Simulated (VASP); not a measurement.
Here is a VASP 6.6.1 calculation.

INCAR

```
PREC = Accurate
ENCUT = 600
EDIFF = 1E-6
ISMEAR = 0
SIGMA = 0.1
LREAL = False
LASPH = True
NELM = 200
ALGO = Normal
ISIF = 2
LWAVE = False
LCHARG = False
ISPIN = 2
MAGMOM = 0 1
LORBIT = 11
GGA = PE
IVDW = 12
NBANDS = 16
GGA_COMPAT = False
```

Contents of KPOINTS:

```
regular mesh
0
Gamma
  6 6 4
```

POSCAR

```
PN
1.0
    2.7245132600      0.0000000000      0.0000000000
    0.0000000000      2.7245132600      0.0000000000
    0.0000000000      0.0000000000      3.8974249300
P N
1 1
Direct
    0.0000000000      0.0000000000      0.0000000000
    0.5000000000      0.5000000000      0.5000000000
```

Potentials or basis: VASP PAW PBE potentials, release 64 (P, N).

The run is started by

```sh
$ cat potpaw_PBE.64/P/POTCAR potpaw_PBE.64/N/POTCAR > POTCAR
$ mpirun -np 1 vasp_std > vasp.out
```

Q: What does it give for the pressure?

A: -24.6 GPa.

Q: Estimate the net moment.

A: 0.44 μB per cell.

Q: Predict the site moments.

A: P -0.02; N +0.34 μB.

Q: Predict the dispersion energy per atom.

A: -0.252 eV.

Stress tensor (GPa, compression positive):
```
-22.23   0.00   0.00
  0.00 -22.23   0.00
  0.00   0.00 -29.45
```

Caveat: the k points lie up to 0.40 Å⁻¹ apart; a moment this small can come from the mesh or the smearing.

Time and hardware: the PBE+D3(BJ) single point behind this (2 atoms in its input) took 62 s of wall time on one MPI rank of Intel Xeon 8259CL. The host was shared with other jobs, which can slow a run.
